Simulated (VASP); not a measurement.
## EuBr: single point with PBE

System: EuBr, in a box.

```
CELL_PARAMETERS angstrom
11.00000 0.00000 0.00000
0.00000 11.00000 0.00000
0.00000 0.00000 11.00000
ATOMIC_POSITIONS crystal
Eu 0.50000 0.50000 0.37273
Br 0.50000 0.50000 0.62727
```

```json
{
  "Program": "VASP 6.6.1",
  "Task": "single point",
  "Functional": "PBE",
  "Potentials or basis": "VASP PAW PBE potentials, release 64 (Eu, Br)",
  "Cutoff": "520 eV",
  "k mesh": "1 × 1 × 1",
  "Occupations": "fermi-dirac, width 0.1 eV",
  "Spin": "collinear spin, ferromagnetic start",
  "Starting moments": "[7.0, 0.0] μB",
  "Dipole correction": "no",
  "Further INCAR settings": "ALGO = Normal; EDIFF = 1e-06; NBANDS = 23"
}
```

```
Largest force                                         : 0.537 eV/Å
Gap between the frontier levels                       : 1.10 eV
Net moment                                            : 7.99 μB per cell
Site moments                                          : Eu +6.82; Br -0.02 μB
Valence electrons inside the program's atomic spheres : Eu 14.81; Br 4.87
```

Forces in eV/Å, atoms in the order of the input:
```
Eu   0.000  0.000  0.537
Br   0.000  0.000 -0.537
```

Levels at points of the mesh, in eV from the valence-band top:
Spin up:
```tsv
k point	band 12	band 13	band 14	band 15	band 16	band 17	band 18	band 19	band 20	band 21
(0.00, 0.00, 0.00)	-0.25	-0.21	-0.21	-0.20	0.00	1.57	1.58	1.78	1.78	1.97
```
Spin down:
```
           k point  band 5  band 6  band 7  band 8  band 9  band 10  band 11  band 12
(0.00, 0.00, 0.00)  -14.21   -2.88   -2.39   -2.39    1.10     2.83     2.86     2.92
```

Wall time 9.9 min on 1 thread of Intel(R) Xeon(R) Processor (Emerald Rapids), on a shared host, peak memory 1.5 GiB.

Caveat: spin-orbit coupling is left out, which moves the levels of the heavy elements; semilocal functionals describe open f shells poorly, which spoils levels, moments and volumes. The state reached can hang on the start; a lower one may exist.
